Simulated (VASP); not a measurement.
A run of VASP 6.6.1 is set up as follows.

The input INCAR:

```
PREC = Accurate ; ENCUT = 520
EDIFF = 1E-6 ; ISMEAR = 0
SIGMA = 0.1 ; LREAL = F
LASPH = T ; NELM = 100
ALGO = Normal ; ISIF = 2
LWAVE = F ; LCHARG = F
GGA = PE ; NBANDS = 12
```

The input KPOINTS:

```
Automatic mesh
0
Gamma
  6 6 4
```

POSCAR

```
Y
1.0
    2.0499403500     -3.1519330900      0.0000000000
    2.0499403500      3.1519330900      0.0000000000
    0.0000000000      0.0000000000      5.6558066100
Y
1
Direct
    0.0000000000      0.0000000000      0.0000000000
```

Potentials or basis: VASP PAW PBE potentials, release 64 (Y_sv).

Launch:

```bash
$ cat potpaw_PBE.64/Y_sv/POTCAR > POTCAR
$ mpirun -np 1 vasp_std > vasp.out
```

(1) What does it give for the pressure?

(2) Predict the band gap on the k mesh.

Results:

(1) -4.4 GPa.

(2) zero (an odd number of electrons rules out a gap without spin polarisation).

Caveat: the cell stands under tension.

Cost: the PBE single point behind this took 13 s of wall time on one MPI rank of Intel Xeon 6975P-C (Granite Rapids). The host was shared with other jobs.
